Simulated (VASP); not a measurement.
# Mg2SO (P6/mmm) in VASP: single point with PBE

Aim: the single point of Mg2SO with PBE.

Everything below comes from runs of VASP 6.6.1. Logs are shortened: lines on timing, memory, paths and dates and some standing lists are left out, and cuts for length are marked.

**1. The cell of the first run**

The structure is hexagonal, space group P6/mmm (No. 191). The conventional cell has a = 4.479 Å, b = 4.479 Å, c = 4.364 Å, α = 90.00°, β = 90.00°, γ = 120.00°. Mg (site symmetry -6m2) has 3 Mg at 2.59 Å and 3 O at 2.59 Å and 6 S at 3.38 Å within 3.4 Å. S (site symmetry 6/mmm) has 2 O at 2.18 Å within 2.9 Å. Within 2.9 Å of O (site symmetry 6/mmm) lie 2 S at 2.18 Å and 6 Mg at 2.59 Å.

**2. Single point, PBE**

The input, POSCAR:

```
Mg2SO
1.0
    4.4790464564      0.0000000000      0.0000000000
   -2.2395232282      3.8789680160      0.0000000000
    0.0000000000      0.0000000000      4.3642962992
Mg S O
2 1 1
Direct
    0.3333333333      0.6666666667      0.0000000000
    0.6666666667      0.3333333333      0.0000000000
    0.0000000000      0.0000000000      0.5000000000
    0.0000000000      0.0000000000      0.0000000000
```

The input, INCAR.step1:

```
PREC = Accurate
ENCUT = 520
EDIFF = 1E-7
ISMEAR = 0
SIGMA = 0.1
LREAL = False
LASPH = True
NELM = 60
ALGO = Normal
ISIF = 2
LWAVE = False
LCHARG = True
GGA = PE
NBANDS = 16
```

The input, KPOINTS.step1:

```
regular mesh
0
Gamma
  12 12 10
```

The input, INCAR.step2:

```
PREC = Accurate
ENCUT = 520
EDIFF = 1E-7
ISMEAR = -5
SIGMA = 0.1
LREAL = False
LASPH = True
NELM = 60
ALGO = Normal
ISIF = 2
LWAVE = False
LCHARG = False
GGA = PE
LORBIT = 11
NBANDS = 16
NEDOS = 1001
ICHARG = 11
```

The input, KPOINTS.step2:

```
regular mesh
0
Gamma
  18 18 15
```

Potentials or basis: VASP PAW PBE potentials, release 64 (Mg, S, O).

The run is started by

```sh
cat potpaw_PBE.64/Mg/POTCAR potpaw_PBE.64/S/POTCAR potpaw_PBE.64/O/POTCAR > POTCAR
cp INCAR.step1 INCAR
cp KPOINTS.step1 KPOINTS
mpirun -np 1 vasp_std > vasp.out
cp INCAR.step2 INCAR
cp KPOINTS.step2 KPOINTS
mpirun -np 1 vasp_std > vasp.out
```

OUTCAR:

```text
PREC = Accurate
   ENCUT = 520
   EDIFF = 1E-7
   ISMEAR = -5
   LREAL = False
   LASPH = True
   NELM = 60
   ISIF = 2
   GGA = PE
   LORBIT = 11
   ICHARG = 11

 ion  position               nearest neighbor table
   1  0.333  0.667  0.000-   4 2.59   2 2.59   2 2.59   4 2.59   4 2.59   2 2.59
   2  0.667  0.333  0.000-   1 2.59   4 2.59   1 2.59   4 2.59   4 2.59   1 2.59
   3  0.000  0.000  0.500-   4 2.18   4 2.18
   4  0.000  0.000  0.000-   3 2.18   3 2.18   1 2.59   2 2.59   2 2.59   1 2.59   2 2.59   1 2.59

  LATTYP: Found a hexagonal cell.
 ALAT       =     4.4790464564
 C/A-ratio  =     0.9743806727

  Lattice vectors:

 A1 = (   4.4790464564,   0.0000000000,   0.0000000000)
 A2 = (  -2.2395232282,   3.8789680160,   0.0000000000)
 A3 = (   0.0000000000,   0.0000000000,   4.3642962992)

Analysis of symmetry for initial positions (statically):
=====================================================================
 Subroutine PRICEL returns:
 Original cell was already a primitive cell.

 Routine SETGRP: Setting up the symmetry group for a
 hexagonal supercell.

 Subroutine GETGRP returns: Found 24 space group operations
 (whereof 24 operations were pure point group operations)
 out of a pool of 24 trial point group operations.

The static configuration has the point symmetry D_6h.

Analysis of symmetry for dynamics (positions and initial velocities):
=====================================================================
 Subroutine PRICEL returns:
 Original cell was already a primitive cell.

 Routine SETGRP: Setting up the symmetry group for a
 hexagonal supercell.

 Subroutine GETGRP returns: Found 24 space group operations
 (whereof 24 operations were pure point group operations)
 out of a pool of 24 trial point group operations.

The dynamic configuration has the point symmetry D_6h.

 Subroutine INISYM returns: Found 24 space group operations
 (whereof 24 operations are pure point group operations),
 and found     1 'primitive' translations

----------------------------------------------------------------------------------------

                                     Primitive cell

  volume of cell :      75.8256

  direct lattice vectors                    reciprocal lattice vectors
     4.479046456  0.000000000  0.000000000     0.223261806  0.128900264  0.000000000
    -2.239523228  3.878968016  0.000000000     0.000000000  0.257800527  0.000000000
     0.000000000  0.000000000  4.364296299     0.000000000  0.000000000  0.229132014

  length of vectors
[... 95 lines left out ...]
   ISYM   =      2    0-nonsym 1-usesym 2-fastsym
   POTIM  = 0.5000    time-step for ionic-motion
   TEBEG  =    0.0;   TEEND  =   0.0 temperature during run
   PSTRESS=    0.0 pullay stress
   NELECT =      16.0000    total number of electrons
   NUPDOWN=      -1.0000    fix difference up-down
   EMIN   =  10.00;   EMAX   =-10.00  energy-range for DOS
   EFERMI =   0.00;   METHOD = LEGACY
   ISMEAR =    -5;   SIGMA  =   0.10  broadening in eV -4-tet -1-fermi 0-gaus
   EFERMI_NEDOS =   21; number of points for ismear=-14 and -15
   IALGO  =     38    algorithm
   IMIX   =      4    mixing-type and parameters
     AMIX     =   0.40;   BMIX     =  1.00
     AMIX_MAG =   1.60;   BMIX_MAG =  1.00
  volume/ion in A,a.u.               =      18.96       127.92
  Fermi-wavevector in a.u.,A,eV,Ry     =   0.974637  1.841797 12.924405  0.949917
  Thomas-Fermi vector in A             =   2.105112
   LORBIT       =     11    0 simple, 1 ext, 2 COOP (PROOUT), +10 PAW based schemes
   GGA     = PE    functional components
   LHFCALC =     F    Hartree Fock is set to
   AEXX    =    0.0000 exact exchange contribution
   IVDW    =     0    specifies the selected vdW correction
   LEPSILON=     F    determine dielectric tensor
   LRPA    =     F    only Hartree local field effects (RPA)
 non-spin polarized calculation
 Fermi weights with tetrahedron method with Bloechl corrections
  energy-cutoff  :      520.00
  volume of cell :       75.83
 maximum number of plane-waves:      2075
 NGX is ok and might be reduce to    36

 number of electron      16.0000001 magnetization

 Free energy of the ion-electron system (eV)
  ---------------------------------------------------
  ext. energy  EPLUGINS =         0.00000000
  ---------------------------------------------------
  free energy    TOTEN  =       -11.87017884 eV

  energy without entropy =      -11.87017884  energy(sigma->0) =      -11.87017884

 E-fermi :   3.6191     XC(G=0):  -8.9072

 val. band max:        3.6368253350   @ k =   0.2778   0.2778   0.2000
 cond. band min:       3.6061752130   @ k =   0.0000   0.0000   0.3333
 fundamental gap:     -0.0306501220
 Fermi energy:         3.6190989420

 k-point     1 :       0.0000    0.0000    0.0000
  band No.  band energies     occupation
      1     -15.6109      2.00000
      2      -8.2232      2.00000
      3      -3.5151      2.00000
      4      -1.5385      2.00000
      5      -1.5385      2.00000
      6      -0.0775      2.00000
[... 433 lines left out ...]
      3      -3.3970      2.00000
      4      -3.1012      2.00000
      5      -1.9874      2.00000
      6       1.4990      2.00000
[... 8 lines left out ...]
     15      11.0814      0.00000
     16      11.2325      0.00000

 [... further k-points ...]
[... 5 lines left out ...]
  --------------------------------------------------------------------------------------
  -------------------------------------------------------------------------------------
  Total       -0.1903149     -0.1903149     -0.1747308      0.0000000     -0.0000000      0.0000000
  in kB       -4.0213074     -4.0213074     -3.6920209      0.0000000     -0.0000000      0.0000000
  external PRESSURE =      -3.9115452 kB  Pullay stress =       0.0000000 kB

 VOLUME and BASIS-vectors are now :
 -----------------------------------------------------------------------------
  energy-cutoff  :      520.00
  volume of cell :       75.83
      direct lattice vectors                 reciprocal lattice vectors
     4.479046456  0.000000000  0.000000000     0.223261806  0.128900264  0.000000000
    -2.239523228  3.878968016  0.000000000     0.000000000  0.257800527  0.000000000
     0.000000000  0.000000000  4.364296299     0.000000000  0.000000000  0.229132014

 POSITION                                       TOTAL-FORCE (eV/Angst)
 -----------------------------------------------------------------------------------
     -0.00000      2.58598      0.00000         0.000000      0.000000     -0.000000
      2.23952      1.29299      0.00000        -0.000000      0.000000      0.000000
      0.00000      0.00000      2.18215        -0.000000      0.000000      0.000000
      0.00000      0.00000      0.00000        -0.000000      0.000000      0.000000
 -----------------------------------------------------------------------------------
    total drift:                               -0.000000     -0.000000     -0.000000

  FREE ENERGIE OF THE ION-ELECTRON SYSTEM (eV)
  ---------------------------------------------------
  free  energy   TOTEN  =       -11.8701788367 eV

  energy  without entropy=      -11.8701788367  energy(sigma->0) =      -11.87017884

 total charge

# of ion       s       p       d       tot
------------------------------------------
    1        0.238   0.089   0.015   0.343
    2        0.238   0.089   0.015   0.343
    3        1.415   2.115   0.000   3.530
    4        1.628   3.207   0.000   4.835
--------------------------------------------------
tot          3.520   5.500   0.030   9.050
```

OSZICAR.step1:

```text
N       E                     dE             d eps       ncg     rms          rms(c)
DAV:   1     0.540742531817E+02    0.54074E+02   -0.58631E+03  3648   0.819E+02
DAV:   2    -0.890757359272E+01   -0.62982E+02   -0.54207E+02  4968   0.138E+02
DAV:   3    -0.138110997700E+02   -0.49035E+01   -0.48380E+01  4544   0.409E+01
DAV:   4    -0.138476486177E+02   -0.36549E-01   -0.36536E-01  4800   0.400E+00
DAV:   5    -0.138481354229E+02   -0.48681E-03   -0.48678E-03  4792   0.467E-01    0.980E+00
DAV:   6    -0.122954973087E+02    0.15526E+01   -0.65496E+00  4368   0.200E+01    0.647E+00
DAV:   7    -0.119342450649E+02    0.36125E+00   -0.10166E+00  4488   0.893E+00    0.388E+00
DAV:   8    -0.118806373010E+02    0.53608E-01   -0.17012E-01  4304   0.283E+00    0.135E+00
DAV:   9    -0.118721914001E+02    0.84459E-02   -0.22822E-02  4752   0.102E+00    0.254E-01
DAV:  10    -0.118718540790E+02    0.33732E-03   -0.11136E-03  4888   0.313E-01    0.135E-01
DAV:  11    -0.118720320972E+02   -0.17802E-03   -0.37917E-04  4480   0.132E-01    0.423E-02
DAV:  12    -0.118720040332E+02    0.28064E-04   -0.51440E-05  4968   0.658E-02    0.854E-03
DAV:  13    -0.118720046174E+02   -0.58423E-06   -0.82794E-06  4312   0.198E-02    0.408E-03
DAV:  14    -0.118720047201E+02   -0.10268E-06   -0.41699E-07  5080   0.604E-03    0.186E-03
DAV:  15    -0.118720046954E+02    0.24712E-07   -0.83034E-08  2824   0.241E-03
   1 F= -.11872005E+02 E0= -.11869763E+02  d E =-.448414E-02
```

Wall time 4.3 min (1 thread of Intel Xeon Platinum 8375C at 2.90GHz (Ice Lake), shared host); peak memory 0.47 GiB.

Results:

```yaml
Valence_electrons_inside_the_program's_atomic_spheres: Mg 0.34; S 3.53; O 4.83
```

Levels at points of the mesh, in eV from the Fermi level:
| k point | band 6 | band 7 | band 8 | band 9 | band 10 | band 11 |
| --- | --- | --- | --- | --- | --- | --- |
| (0.00, 0.00, 0.00) | -3.70 | -1.13 | -1.13 | 1.76 | 1.76 | 2.15 |
| (0.50, 0.00, 0.00) | -2.15 | -1.43 | -1.34 | 1.05 | 2.73 | 3.03 |
